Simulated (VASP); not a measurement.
# SiGe4 in VASP: further runs

The runs below take SiGe4 through single point, with PBE.

Everything below comes from runs of VASP 6.6.1. Logs are shortened: lines on timing, memory, paths and dates and some standing lists are left out, and cuts for length are marked.

## (1) The cell of the first run

The cell holds a slab with vacuum, 5 atoms: a = 4.074 Å, b = 4.074 Å, c = 19.856 Å, α = 90.00°, β = 90.00°, γ = 90.00°.

## (2) Single point, PBE

The input, INCAR:

```
SYSTEM = SiGe4
PREC     = Accurate       ! precision mode
ENCUT    = 520            ! plane-wave cutoff, eV
EDIFF    = 1E-6           ! SCF threshold, eV
ISMEAR   = 0              ! smearing method
SIGMA    = 0.1            ! smearing width, eV
LREAL    = .FALSE.        ! projectors in reciprocal space
LASPH    = .TRUE.         ! aspherical terms in the spheres
NELM     = 80             ! most SCF steps
ALGO     = Normal         ! electronic algorithm
ISIF     = 2              ! what is computed and relaxed
LWAVE    = .FALSE.        ! write WAVECAR
LCHARG   = .FALSE.        ! write CHGCAR
LDIPOL   = .TRUE.       
IDIPOL   = 3            
DIPOL    = 0.5 0.5 0.350
GGA      = PE             ! functional
NBANDS   = 38             ! bands
```

The input, KPOINTS:

```
regular mesh
0
G
  7 7 1
  0 0 0
```

The input, POSCAR:

```
SiGe4
1.0
    4.0740542171      0.0000000000      0.0000000000
    0.0000000000      4.0740542171      0.0000000000
    0.0000000000      0.0000000000     19.8557569412
Ge Si
4 1
Direct
    0.0000000000      0.5000000000      0.2014529092
    0.0000000000      0.0000000000      0.2739958843
    0.5000000000      0.0000000000      0.3493666172
    0.5000000000      0.5000000000      0.4208228861
    0.5000000000      0.8750000000      0.5055597299
```

Potentials or basis: VASP PAW PBE potentials, release 64 (Ge_d, Si).

Command:

```bash
$ cat potpaw_PBE.64/Ge_d/POTCAR potpaw_PBE.64/Si/POTCAR > POTCAR
$ mpirun -np 1 vasp_std > vasp.out
```

OUTCAR:

```text
SYSTEM = SiGe4
   PREC = Accurate
   ENCUT = 520
   EDIFF = 1E-6
   ISMEAR = 0
   LREAL = .FALSE.
   LASPH = .TRUE.
   NELM = 80
   ISIF = 2
   GGA = PE

 ion  position               nearest neighbor table
   1  0.000  0.500  0.201-   2 2.49   2 2.49
   2  0.000  0.000  0.274-   1 2.49   1 2.49   3 2.53   3 2.53
   3  0.500  0.000  0.349-   4 2.48   4 2.48   2 2.53   2 2.53
   4  0.500  0.500  0.421-   5 2.27   3 2.48   3 2.48
   5  0.500  0.875  0.506-   4 2.27

  LATTYP: Found a simple tetragonal cell.
 ALAT       =     4.0740542171
 C/A-ratio  =     4.8737095490

  Lattice vectors:

 A1 = (   4.0740542171,   0.0000000000,   0.0000000000)
 A2 = (   0.0000000000,   4.0740542171,   0.0000000000)
 A3 = (   0.0000000000,   0.0000000000,  19.8557569412)

Analysis of symmetry for initial positions (statically):
=====================================================================
 Subroutine PRICEL returns:
 Original cell was already a primitive cell.

 Routine SETGRP: Setting up the symmetry group for a
 simple tetragonal supercell.

 Subroutine GETGRP returns: Found  2 space group operations
 (whereof  2 operations were pure point group operations)
 out of a pool of 16 trial point group operations.

The static configuration has the point symmetry C_1h.

Analysis of symmetry for dynamics (positions and initial velocities):
=====================================================================
 Subroutine PRICEL returns:
 Original cell was already a primitive cell.

 Routine SETGRP: Setting up the symmetry group for a
 simple tetragonal supercell.

 Subroutine GETGRP returns: Found  2 space group operations
 (whereof  2 operations were pure point group operations)
 out of a pool of 16 trial point group operations.

The dynamic configuration has the point symmetry C_1h.

 Subroutine INISYM returns: Found  2 space group operations
 (whereof  2 operations are pure point group operations),
 and found     1 'primitive' translations

----------------------------------------------------------------------------------------

                                     Primitive cell

  volume of cell :     329.5642

  direct lattice vectors                    reciprocal lattice vectors
     4.074054217  0.000000000  0.000000000     0.245455742  0.000000000  0.000000000
     0.000000000  4.074054217  0.000000000     0.000000000  0.245455742  0.000000000
     0.000000000  0.000000000 19.855756941     0.000000000  0.000000000  0.050363227

  length of vectors
[... 88 lines left out ...]
   TEBEG  =    0.0;   TEEND  =   0.0 temperature during run
   PSTRESS=    0.0 pullay stress
   NELECT =      60.0000    total number of electrons
   NUPDOWN=      -1.0000    fix difference up-down
   EMIN   =  10.00;   EMAX   =-10.00  energy-range for DOS
   EFERMI =   0.00;   METHOD = LEGACY
   ISMEAR =     0;   SIGMA  =   0.10  broadening in eV -4-tet -1-fermi 0-gaus
   EFERMI_NEDOS =   21; number of points for ismear=-14 and -15
   IALGO  =     38    algorithm
   IMIX   =      4    mixing-type and parameters
     AMIX     =   0.40;   BMIX     =  1.00
     AMIX_MAG =   1.60;   BMIX_MAG =  1.00
  volume/ion in A,a.u.               =      65.91       444.80
  Fermi-wavevector in a.u.,A,eV,Ry     =   0.927852  1.753385 11.713375  0.860909
  Thomas-Fermi vector in A             =   2.053966
   LORBIT       =      0    0 simple, 1 ext, 2 COOP (PROOUT), +10 PAW based schemes
   GGA     = PE    functional components
   LHFCALC =     F    Hartree Fock is set to
   AEXX    =    0.0000 exact exchange contribution
   IVDW    =     0    specifies the selected vdW correction
   LEPSILON=     F    determine dielectric tensor
   LRPA    =     F    only Hartree local field effects (RPA)
 non-spin polarized calculation
 Gauss-broadening in eV      SIGMA  =   0.10
  energy-cutoff  :      520.00
  volume of cell :      329.56
 maximum number of plane-waves:      8917
   NGX = 15   NGY = 15   NGZ = 73

 dipolmoment           0.000000      0.000000      0.079501 electrons x Angstroem

 number of electron      59.9999944 magnetization

 dipolmoment           0.000000      0.000000     -0.055070 electrons x Angstroem

 Free energy of the ion-electron system (eV)
  ---------------------------------------------------
  ext. energy  EPLUGINS =         0.00000000
  ---------------------------------------------------
  free energy    TOTEN  =       -19.32857922 eV

  energy without entropy =      -19.31489455  energy(sigma->0) =      -19.32173688

 E-fermi :  -1.3992     XC(G=0):  -4.3766

 val. band max:       -1.4392455048   @ k =  -0.1429   0.2857   0.0000
 cond. band min:      -1.3671405346   @ k =   0.2857   0.2857   0.0000
 fundamental gap:      0.0721049703
 Fermi energy:        -1.3992487025

 k-point     1 :       0.0000    0.0000    0.0000
  band No.  band energies     occupation
      1     -26.1555      2.00000
      2     -26.0977      2.00000
      3     -26.0765      2.00000
      4     -26.0568      2.00000
      5     -26.0495      2.00000
      6     -25.9841      2.00000
[... 645 lines left out ...]
     37       2.9937      0.00000
     38       4.0927      0.00000

------------------------ aborting loop because EDIFF is reached ----------------------------------------

 vacuum level on the upper side and lower side of the slab       (xc-potential included)        -0.393         0.157

  FORCE on cell =-STRESS in cart. coord.  units (eV):
  Direction    XX          YY          ZZ          XY          YZ          ZX
  --------------------------------------------------------------------------------------
  -------------------------------------------------------------------------------------
  Total       -2.4378397     -0.0282221      0.8528193      0.0000000      0.6520725      0.0000000
  in kB      -11.8515642     -0.1372017      4.1459832      0.0000000      3.1700521      0.0000000
  external PRESSURE =      -2.6142609 kB  Pullay stress =       0.0000000 kB

 VOLUME and BASIS-vectors are now :
 -----------------------------------------------------------------------------
  energy-cutoff  :      520.00
  volume of cell :      329.56
      direct lattice vectors                 reciprocal lattice vectors
     4.074054217  0.000000000  0.000000000     0.245455742  0.000000000  0.000000000
     0.000000000  4.074054217  0.000000000     0.000000000  0.245455742  0.000000000
     0.000000000  0.000000000 19.855756941     0.000000000  0.000000000  0.050363227

 POSITION                                       TOTAL-FORCE (eV/Angst)
 -----------------------------------------------------------------------------------
      0.00000      2.03703      4.00000         0.000000     -0.001626     -0.211287
      0.00000      0.00000      5.44040         0.000000      0.009958      0.212930
      2.03703      0.00000      6.93694         0.000000      0.307656     -0.420144
      2.03703      2.03703      8.35576         0.000000     -0.976409      0.427470
      2.03703      3.56480     10.03827         0.000000      0.660421     -0.008970
 -----------------------------------------------------------------------------------
    total drift:                                0.000000      0.000340      0.002934

  FREE ENERGIE OF THE ION-ELECTRON SYSTEM (eV)
  ---------------------------------------------------
  free  energy   TOTEN  =       -19.3285792164 eV

  energy  without entropy=      -19.3148945479  energy(sigma->0) =      -19.32173688

 vacuum level on the upper side and lower side of the slab         2.874         3.434
```

OSZICAR:

```text
N       E                     dE             d eps       ncg     rms          rms(c)
DAV:   1     0.513872235682E+03    0.51387E+03   -0.30794E+04  1462   0.244E+03
DAV:   2     0.593903015495E+02   -0.45448E+03   -0.44194E+03  1380   0.622E+02
DAV:   3    -0.154075540134E+02   -0.74798E+02   -0.73917E+02  1610   0.183E+02
[... 17 lines left out ...]
DAV:  21    -0.193285622361E+02   -0.27271E-04   -0.10712E-06   974   0.462E-02    0.155E-03
DAV:  22    -0.193285752138E+02   -0.12978E-04   -0.99379E-07  1006   0.485E-02    0.394E-04
DAV:  23    -0.193285777415E+02   -0.25277E-05   -0.38374E-07   936   0.949E-03    0.526E-04
DAV:  24    -0.193285789678E+02   -0.12262E-05   -0.36299E-07   892   0.189E-02    0.291E-04
DAV:  25    -0.193285792164E+02   -0.24865E-06   -0.91580E-08   870   0.799E-03
   1 F= -.19328579E+02 E0= -.19321737E+02  d E =-.136847E-01
```

stdout:

```text
POSCAR found type information on POSCAR GeSi
 POSCAR found :  2 types and       5 ions
 scaLAPACK will be used
 LDA part: xc-table for (Slater+PW92), standard interpolation
 POSCAR, INCAR and KPOINTS ok, starting setup
 FFT: planning ... GRIDC
 FFT: planning ... GRID_SOFT
 FFT: planning ... GRID
 WAVECAR not read
 entering main loop
```

Wall time 3.9 min (1 thread of Intel Xeon Platinum 8488C (Sapphire Rapids), shared host); peak memory 0.45 GiB.

Results:

| Item | Value |
| --- | --- |
| Free energy | -19.3286 eV |
| Largest force | 1.066 eV/Å |
| Band gap on the k mesh | zero (bands 30 and 31 overlap by 1.01 eV) |

Forces on the atoms (eV/Å):
```
Ge   0.000 -0.002 -0.211
Ge   0.000  0.010  0.213
Ge   0.000  0.308 -0.420
Ge   0.000 -0.976  0.427
Si   0.000  0.660 -0.009
```

Levels at points of the mesh, in eV from the Fermi level:
| k point | band 28 | band 29 | band 30 | band 31 | band 32 | band 33 |
| --- | --- | --- | --- | --- | --- | --- |
| (0.00, 0.00, 0.00) | -0.94 | -0.07 | 0.16 | 0.24 | 1.61 | 1.87 |

## (3) Single point, PBE

The input, INCAR:

```
ALGO = Normal ; DIPOL = 0.5 0.5 0.351
EDIFF = 1E-6 ; ENCUT = 520
GGA = PE ; IDIPOL = 3
ISIF = 2 ; ISMEAR = 0
LASPH = T ; LCHARG = F
LDIPOL = T ; LREAL = F
LWAVE = F ; NBANDS = 38
NELM = 80 ; PREC = Accurate
SIGMA = 0.1
```

The input, KPOINTS:

```
k-points
0
Gamma
  7 7 1
```

Changes to POSCAR since step 2:

```diff
@@ -12,2 +12,2 @@
     0.5000000000      0.5000000000      0.4208228861
-    0.5000000000      0.8750000000      0.5055597299
+    0.8750000000      0.5000000000      0.5088806404
```

Potentials or basis: VASP PAW PBE potentials, release 64 (Ge_d, Si).

Command:

```bash
$ cat potpaw_PBE.64/Ge_d/POTCAR potpaw_PBE.64/Si/POTCAR > POTCAR
$ mpirun -np 1 vasp_std > vasp.out
```

OUTCAR:

```text
EDIFF = 1E-6
   ENCUT = 520
   GGA = PE
   ISIF = 2
   ISMEAR = 0
   LASPH = T
   LREAL = F
   NELM = 80
   PREC = Accurate

 ion  position               nearest neighbor table
   1  0.000  0.500  0.201-   2 2.49   2 2.49
   2  0.000  0.000  0.274-   1 2.49   1 2.49   3 2.53   3 2.53
   3  0.500  0.000  0.349-   4 2.48   4 2.48   2 2.53   2 2.53
   4  0.500  0.500  0.421-   5 2.32   3 2.48   3 2.48
   5  0.875  0.500  0.509-   4 2.32

  LATTYP: Found a simple tetragonal cell.
 ALAT       =     4.0740542171
 C/A-ratio  =     4.8737095490

  Lattice vectors:

 A1 = (   4.0740542171,   0.0000000000,   0.0000000000)
 A2 = (   0.0000000000,   4.0740542171,   0.0000000000)
 A3 = (   0.0000000000,   0.0000000000,  19.8557569412)

Analysis of symmetry for initial positions (statically):
=====================================================================
 Subroutine PRICEL returns:
 Original cell was already a primitive cell.

 Routine SETGRP: Setting up the symmetry group for a
 simple tetragonal supercell.

 Subroutine GETGRP returns: Found  2 space group operations
[... 170 lines left out ...]
 fundamental gap:      0.0345422150
 Fermi energy:        -1.7524077663

 k-point     1 :       0.0000    0.0000    0.0000
  band No.  band energies     occupation
      1     -26.0473      2.00000
      2     -26.0403      2.00000
      3     -26.0096      2.00000
      4     -26.0045      2.00000
      5     -25.9693      2.00000
      6     -25.9677      2.00000
[... 645 lines left out ...]
     37       3.4468      0.00000
     38       3.8845      0.00000

------------------------ aborting loop because EDIFF is reached ----------------------------------------

 vacuum level on the upper side and lower side of the slab       (xc-potential included)        -0.033        -0.252

  FORCE on cell =-STRESS in cart. coord.  units (eV):
  Direction    XX          YY          ZZ          XY          YZ          ZX
  --------------------------------------------------------------------------------------
  -------------------------------------------------------------------------------------
  Total       -3.0424145     -1.1878474     -0.1007730      0.0000000      0.0000000      1.5954783
  in kB      -14.7907060     -5.7747232     -0.4899084      0.0000000      0.0000000      7.7564219
  external PRESSURE =      -7.0184459 kB  Pullay stress =       0.0000000 kB

 VOLUME and BASIS-vectors are now :
 -----------------------------------------------------------------------------
  energy-cutoff  :      520.00
  volume of cell :      329.56
      direct lattice vectors                 reciprocal lattice vectors
     4.074054217  0.000000000  0.000000000     0.245455742  0.000000000  0.000000000
     0.000000000  4.074054217  0.000000000     0.000000000  0.245455742  0.000000000
     0.000000000  0.000000000 19.855756941     0.000000000  0.000000000  0.050363227

 POSITION                                       TOTAL-FORCE (eV/Angst)
 -----------------------------------------------------------------------------------
      0.00000      2.03703      4.00000         0.090049      0.000000      0.021771
      0.00000      0.00000      5.44040        -0.046433      0.000000      0.054750
      2.03703      0.00000      6.93694        -0.189755      0.000000     -0.140172
      2.03703      2.03703      8.35576        -0.759137      0.000000      0.072955
      3.56480      2.03703     10.10421         0.905275      0.000000     -0.009304
 -----------------------------------------------------------------------------------
    total drift:                               -0.000110      0.000000      0.003021

  FREE ENERGIE OF THE ION-ELECTRON SYSTEM (eV)
  ---------------------------------------------------
  free  energy   TOTEN  =       -19.5319354576 eV

  energy  without entropy=      -19.4993628096  energy(sigma->0) =      -19.51564913

 vacuum level on the upper side and lower side of the slab         3.321         3.150
```

Run time: 3.5 min. Hardware: 1 thread of Intel Xeon Platinum 8488C (Sapphire Rapids), shared host; peak memory 0.44 GiB.

What came out:

```yaml
Free_energy: -19.5319 eV
Largest_force: 0.905 eV/Å
Band_gap_on_the_k_mesh: zero (bands 30 and 31 overlap by 0.99 eV)
```

Forces on the atoms (eV/Å):
```
Ge   0.090  0.000  0.022
Ge  -0.046  0.000  0.055
Ge  -0.190  0.000 -0.140
Ge  -0.759  0.000  0.073
Si   0.905  0.000 -0.009
```

Levels at points of the mesh, in eV from the Fermi level:
```csv
k point,band 27,band 28,band 29,band 30,band 31,band 32,band 33,band 34
"(0.00, 0.00, 0.00)",-1.51,-0.48,-0.06,0.75,1.38,1.82,1.99,2.05
```

The gap in the log of VASP goes by the Fermi energy; the results here count the filled bands.